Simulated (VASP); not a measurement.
# Hf3Si2 (P4/mbm) in VASP: relaxation of shape and atoms at fixed volume with PBEsol

Aim: the relaxation of shape and atoms at fixed volume of Hf3Si2 with PBEsol.

Everything below comes from runs of VASP 6.6.1. Logs are shortened: lines on timing, memory, paths and dates and some standing lists are left out, and cuts for length are marked.

### Step 1. The cell of the first run

The structure is tetragonal, space group P4/mbm (No. 127). The conventional cell has a = 6.779 Å, b = 6.779 Å, c = 3.476 Å, α = 90.00°, β = 90.00°, γ = 90.00°. Within 3.6 Å of Hf (site symmetry m2m) lie 6 Si at 2.60 to 2.69 Å and 11 Hf at 3.05 to 3.54 Å. Hf (site symmetry 4/m) has 4 Si at 2.69 Å and 10 Hf at 3.05 to 3.48 Å within 3.5 Å. Si (site symmetry m2m) has 1 Si at 2.36 Å and 8 Hf at 2.60 to 2.69 Å within 3.1 Å.

### Step 2. Relaxation of shape and atoms at fixed volume, PBEsol (15.98 Å³/atom)

Contents of INCAR:

```
SYSTEM = Hf3Si2
ALGO = Fast ; EDIFF = 1E-6
EDIFFG = -0.01 ; ENCUT = 600
GGA = PS ; IBRION = 2
ISIF = 4 ; ISMEAR = 0
LASPH = .TRUE. ; LCHARG = .FALSE.
LREAL = .FALSE. ; LWAVE = .FALSE.
NELM = 80 ; NSW = 50
PREC = Accurate ; SIGMA = 0.1
```

Contents of KPOINTS:

```
k-points
0
G
  6 6 10
  0 0 0
```

Contents of POSCAR:

```
Hf3Si2
1.0
    6.7789851812      0.0000000000      0.0000000000
    0.0000000000      6.7789851812      0.0000000000
    0.0000000000      0.0000000000      3.4764172100
Hf Si
6 4
Direct
    0.6744972299      0.8255027701      0.5000000000
    0.8255027701      0.3255027701      0.5000000000
    0.3255027701      0.1744972299      0.5000000000
    0.1744972299      0.6744972299      0.5000000000
    0.5000000000      0.5000000000      0.0000000000
    0.0000000000      0.0000000000      0.0000000000
    0.6233262913      0.1233262913      0.0000000000
    0.8766737087      0.6233262913      0.0000000000
    0.1233262913      0.3766737087      0.0000000000
    0.3766737087      0.8766737087      0.0000000000
```

Potentials or basis: VASP PAW PBE potentials, release 64 (Hf_pv, Si).

On the command line:

```sh
$ cat potpaw_PBE.64/Hf_pv/POTCAR potpaw_PBE.64/Si/POTCAR > POTCAR
$ mpirun -np 1 vasp_std > vasp.out
```

OUTCAR:

```text
SYSTEM = Hf3Si2
   EDIFF = 1E-6
   EDIFFG = -0.01
   ENCUT = 600
   GGA = PS
   IBRION = 2
   ISIF = 4
   ISMEAR = 0
   LASPH = .TRUE.
   LREAL = .FALSE.
   NELM = 80
   NSW = 50
   PREC = Accurate

 ion  position               nearest neighbor table
   1  0.674  0.826  0.500-   8 2.60   8 2.60  10 2.69   7 2.69   7 2.69  10 2.69   6 3.05   6 3.05
                             5 3.05   5 3.05   3 3.35   2 3.54   4 3.54   2 3.54   4 3.54
   2  0.826  0.326  0.500-   7 2.60   7 2.60   9 2.69   8 2.69   8 2.69   9 2.69   6 3.05   6 3.05
                             5 3.05   5 3.05   4 3.35   3 3.54   1 3.54   1 3.54   3 3.54
   3  0.326  0.174  0.500-   9 2.60   9 2.60  10 2.69   7 2.69   7 2.69  10 2.69   6 3.05   6 3.05
                             5 3.05   5 3.05   1 3.35   2 3.54   4 3.54   4 3.54   2 3.54
   4  0.174  0.674  0.500-  10 2.60  10 2.60   8 2.69   8 2.69   9 2.69   9 2.69   6 3.05   6 3.05
                             5 3.05   5 3.05   2 3.35   1 3.54   3 3.54   3 3.54   1 3.54
   5  0.500  0.500  0.000-   7 2.69   8 2.69   9 2.69  10 2.69   1 3.05   2 3.05   3 3.05   4 3.05
                             1 3.05   2 3.05   3 3.05   4 3.05
   6  0.000  0.000  0.000-   7 2.69   8 2.69   9 2.69  10 2.69   1 3.05   2 3.05   3 3.05   4 3.05
                             1 3.05   2 3.05   3 3.05   4 3.05
   7  0.623  0.123  0.000-  10 2.36   2 2.60   2 2.60   1 2.69   1 2.69   3 2.69   3 2.69   5 2.69
                             6 2.69
   8  0.877  0.623  0.000-   9 2.36   1 2.60   1 2.60   2 2.69   4 2.69   2 2.69   4 2.69   5 2.69
                             6 2.69
   9  0.123  0.377  0.000-   8 2.36   3 2.60   3 2.60   2 2.69   2 2.69   4 2.69   4 2.69   5 2.69
                             6 2.69
  10  0.377  0.877  0.000-   7 2.36   4 2.60   4 2.60   3 2.69   1 2.69   3 2.69   1 2.69   5 2.69
                             6 2.69

  LATTYP: Found a simple tetragonal cell.
 ALAT       =     6.7789851812
 C/A-ratio  =     0.5128226596

  Lattice vectors:

 A1 = (   6.7789851812,   0.0000000000,   0.0000000000)
 A2 = (   0.0000000000,   6.7789851812,   0.0000000000)
 A3 = (   0.0000000000,   0.0000000000,   3.4764172100)

Analysis of symmetry for initial positions (statically):
=====================================================================
 Subroutine PRICEL returns:
 Original cell was already a primitive cell.

 Routine SETGRP: Setting up the symmetry group for a
 simple tetragonal supercell.

 Subroutine GETGRP returns: Found 16 space group operations
 (whereof  8 operations were pure point group operations)
 out of a pool of 16 trial point group operations.

The static configuration has the point symmetry C_4h.
 The point group associated with its full space group is D_4h.

Analysis of symmetry for dynamics (positions and initial velocities):
=====================================================================
 Subroutine PRICEL returns:
 Original cell was already a primitive cell.

 Routine SETGRP: Setting up the symmetry group for a
 simple tetragonal supercell.

 Subroutine GETGRP returns: Found 16 space group operations
 (whereof  8 operations were pure point group operations)
 out of a pool of 16 trial point group operations.

The dynamic configuration has the point symmetry C_4h.
 The point group associated with its full space group is D_4h.

 Subroutine INISYM returns: Found 16 space group operations
 (whereof  8 operations are pure point group operations),
 and found     1 'primitive' translations

----------------------------------------------------------------------------------------

                                     Primitive cell

  volume of cell :     159.7575

  direct lattice vectors                    reciprocal lattice vectors
     6.778985181  0.000000000  0.000000000     0.147514705  0.000000000  0.000000000
     0.000000000  6.778985181  0.000000000     0.000000000  0.147514705  0.000000000
     0.000000000  0.000000000  3.476417210     0.000000000  0.000000000  0.287652471

  length of vectors
     6.778985181  6.778985181  3.476417210     0.147514705  0.147514705  0.287652471

  position of ions in fractional coordinates (direct lattice)
     0.674497230  0.825502770  0.500000000
     0.825502770  0.325502770  0.500000000
     0.325502770  0.174497230  0.500000000
     0.174497230  0.674497230  0.500000000
     0.500000000  0.500000000  0.000000000
     0.000000000  0.000000000  0.000000000
     0.623326291  0.123326291  0.000000000
     0.876673709  0.623326291  0.000000000
     0.123326291  0.376673709  0.000000000
[... 26 lines left out ...]
     0.024585784  0.000000000  0.000000000     0.166666667  0.000000000  0.000000000
     0.000000000  0.024585784  0.000000000     0.000000000  0.166666667  0.000000000
     0.000000000  0.000000000  0.028765247     0.000000000  0.000000000  0.100000000

  Length of vectors
     0.024585784  0.024585784  0.028765247

  Shift w.r.t. Gamma in fractional coordinates (k-lattice)
     0.000000000  0.000000000  0.000000000

 Subroutine IBZKPT returns following result:
 ===========================================

 Found     60 irreducible k-points:

 Following reciprocal coordinates:
            Coordinates               Weight
  0.000000  0.000000  0.000000      1.000000
  0.166667  0.000000  0.000000      4.000000
  0.333333  0.000000  0.000000      4.000000
  0.500000  0.000000  0.000000      2.000000
  0.166667  0.166667  0.000000      4.000000
  0.333333  0.166667  0.000000      8.000000
[... 16 lines left out ...]
  0.333333  0.000000  0.200000      8.000000
  0.500000  0.000000  0.200000      4.000000
 [... further k-points ...]
   k-points           NKPTS =     60   k-points in BZ     NKDIM =     60   number of bands    NBANDS=     45
   number of dos      NEDOS =    301   number of ions     NIONS =     10
   total plane-waves  NPLWV =  81648
   dimension x,y,z NGX =    54 NGY =   54 NGZ =   28
   dimension x,y,z NGXF=   108 NGYF=  108 NGZF=   56
   ions per type =               6   4
   NGX,Y,Z   is equivalent  to a cutoff of  13.24, 13.24, 13.39 a.u.
   NGXF,Y,Z  is equivalent  to a cutoff of  26.49, 26.49, 26.78 a.u.
 SYSTEM =  Hf3Si2
   PREC   = accura    normal or accurate (medium, high low for compatibility)
   ISTART =      0    job   : 0-new  1-cont  2-samecut
   ICHARG =      2    charge: 1-file 2-atom 10-const
   ISPIN  =      1    spin polarized calculation?
   LNONCOLLINEAR =      F non collinear calculations
   LSORBIT =      F    spin-orbit coupling
   LASPH  =      T    aspherical Exc in radial PAW
   ENCUT  =  600.0 eV  44.10 Ry    6.64 a.u.  13.54 13.54  6.94*2*pi/ulx,y,z
   NELM   =     80;   NELMIN=  2; NELMDL= -5     # of ELM steps
   EDIFF  = 0.1E-05   stopping-criterion for ELM
   LREAL  =      F    real-space projection
   EDIFFG = -.1E-01   stopping-criterion for IOM
   NSW    =     50    number of steps for IOM
   IBRION =      2    ionic relax: 0-MD 1-quasi-New 2-CG
   NFREE  =      1    steps in history (QN), initial steepest desc. (CG)
   ISIF   =      4    stress and relaxation
   ISYM   =      2    0-nonsym 1-usesym 2-fastsym
   POTIM  = 0.5000    time-step for ionic-motion
   TEBEG  =    0.0;   TEEND  =   0.0 temperature during run
   PSTRESS=    0.0 pullay stress
   NELECT =      76.0000    total number of electrons
   NUPDOWN=      -1.0000    fix difference up-down
   EMIN   =  10.00;   EMAX   =-10.00  energy-range for DOS
   EFERMI =   0.00;   METHOD = LEGACY
   ISMEAR =     0;   SIGMA  =   0.10  broadening in eV -4-tet -1-fermi 0-gaus
   EFERMI_NEDOS =   21; number of points for ismear=-14 and -15
   IALGO  =     68    algorithm
   IMIX   =      4    mixing-type and parameters
     AMIX     =   0.40;   BMIX     =  1.00
     AMIX_MAG =   1.60;   BMIX_MAG =  1.00
  volume/ion in A,a.u.               =      15.98       107.81
  Fermi-wavevector in a.u.,A,eV,Ry     =   1.277985  2.415041 22.221641  1.633245
  Thomas-Fermi vector in A             =   2.410553
   LORBIT       =      0    0 simple, 1 ext, 2 COOP (PROOUT), +10 PAW based schemes
   GGA     = PS    functional components
   LHFCALC =     F    Hartree Fock is set to
   AEXX    =    0.0000 exact exchange contribution
   IVDW    =     0    specifies the selected vdW correction
   LEPSILON=     F    determine dielectric tensor
   LRPA    =     F    only Hartree local field effects (RPA)
 conjugate gradient relaxation of ions
 non-spin polarized calculation
 RMM-DIIS sequential band-by-band and
 Gauss-broadening in eV      SIGMA  =   0.10
  energy-cutoff  :      600.00
  volume of cell :      159.76
 maximum number of plane-waves:      5396
   NGX = 27   NGY = 27   NGZ = 13

--------------------------------------- Ionic step        1  -------------------------------------------

 number of electron      75.9999990 magnetization

 Free energy of the ion-electron system (eV)
  ---------------------------------------------------
  ext. energy  EPLUGINS =         0.00000000
  ---------------------------------------------------
  free energy    TOTEN  =       -93.90239154 eV

  energy without entropy =      -93.87466849  energy(sigma->0) =      -93.88853001

------------------------ aborting loop because EDIFF is reached ----------------------------------------

  FORCE on cell =-STRESS in cart. coord.  units (eV):
  Direction    XX          YY          ZZ          XY          YZ          ZX
  --------------------------------------------------------------------------------------
  -------------------------------------------------------------------------------------
  Total       17.6951493     17.6951493     16.9962736      0.0000000      0.0000000     -0.0000000
  in kB      177.4612567    177.4612567    170.4523663      0.0000000      0.0000000     -0.0000000
  external PRESSURE =     175.1249599 kB  Pullay stress =       0.0000000 kB
[... 251 lines left out ...]
--------------------------------------- Ionic step        7  -------------------------------------------

 number of electron      75.9999992 magnetization

 Free energy of the ion-electron system (eV)
  ---------------------------------------------------
  ext. energy  EPLUGINS =         0.00000000
  ---------------------------------------------------
  free energy    TOTEN  =       -93.90387762 eV

  energy without entropy =      -93.87527946  energy(sigma->0) =      -93.88957854

 E-fermi :   7.3397     XC(G=0): -12.1707

 val. band max:        7.3395871044   @ k =   0.1667   0.1667   0.1000
 cond. band min:       7.3507405423   @ k =   0.3333   0.3333   0.0000
 fundamental gap:      0.0111534379
 Fermi energy:         7.3396920646

 k-point     1 :       0.0000    0.0000    0.0000
  band No.  band energies     occupation
      1     -22.7291      2.00000
      2     -22.7291      2.00000
      3     -22.6023      2.00000
      4     -22.4657      2.00000
      5     -22.4246      2.00000
      6     -22.4246      2.00000
[... 1141 lines left out ...]
     44       9.7003      0.00000
     45      10.3042      0.00000

 [... further k-points ...]

------------------------ aborting loop because EDIFF is reached ----------------------------------------

  FORCE on cell =-STRESS in cart. coord.  units (eV):
  Direction    XX          YY          ZZ          XY          YZ          ZX
  --------------------------------------------------------------------------------------
  -------------------------------------------------------------------------------------
  Total       17.3512949     17.3512949     17.4157746      0.0000000      0.0000000     -0.0000000
  in kB      174.0128071    174.0128071    174.6594620      0.0000000      0.0000000     -0.0000000
  external PRESSURE =     174.2283587 kB  Pullay stress =       0.0000000 kB
[... 25 lines left out ...]
  FREE ENERGIE OF THE ION-ELECTRON SYSTEM (eV)
  ---------------------------------------------------
  free  energy   TOTEN  =       -93.9038776172 eV

  energy  without entropy=      -93.8752794568  energy(sigma->0) =      -93.88957854

 reached required accuracy - stopping structural energy minimisation
```

Wall time 33 min (1 thread of Oxide Virtual Turin-like, shared host); peak memory 0.52 GiB.

Results:

```yaml
Free_energy: -93.9039 eV
Energy_gained_by_relaxing: 0.1 meV/atom
Ionic_steps: 7
Pressure_after_relaxing: 17.4 GPa
Largest_force_after_relaxing: 0.006 eV/Å
Band_gap_on_the_k_mesh: zero (bands 38 and 39 overlap by 1.53 eV)
```

Forces on the atoms (eV/Å):
```
Hf   0.004 -0.004  0.000
Hf  -0.004 -0.004  0.000
Hf  -0.004  0.004  0.000
Hf   0.004  0.004  0.000
Hf   0.000  0.000  0.000
Hf   0.000  0.000  0.000
Si  -0.003 -0.003  0.000
Si   0.003 -0.003  0.000
Si  -0.003  0.003  0.000
Si   0.003  0.003  0.000
```

Step by step:
```csv
step,energy change (eV),largest force (eV/Å),pressure (GPa),volume (Å³)
1,0.0000,0.0407,17.51,159.76
2,-0.0013,0.0214,17.45,159.76
3,-0.0014,0.0182,17.42,159.76
4,-0.0014,0.0172,17.42,159.76
5,-0.0014,0.0183,17.42,159.76
6,-0.0014,0.0185,17.42,159.76
7,-0.0015,0.0062,17.42,159.76
```

Final structure:
```xyz
10
Lattice="6.7887 0.0000 0.0000 0.0000 6.7887 0.0000 0.0000 0.0000 3.4665" Properties=species:S:1:pos:R:3 pbc="T T T"
Hf    4.5812    5.6019    1.7332
Hf    5.6019    2.2075    1.7332
Hf    2.2075    1.1869    1.7332
Hf    1.1869    4.5812    1.7332
Hf    3.3944    3.3944    0.0000
Hf    6.7887    6.7887    0.0000
Si    4.2292    0.8348    0.0000
Si    5.9539    4.2292    0.0000
Si    0.8348    2.5595    3.4665
Si    2.5595    5.9539    0.0000
```

Caveat: the PAW data sets were made with another functional, which shifts forces and pressure a little; spin-orbit coupling is left out, which moves the levels of the heavy elements.
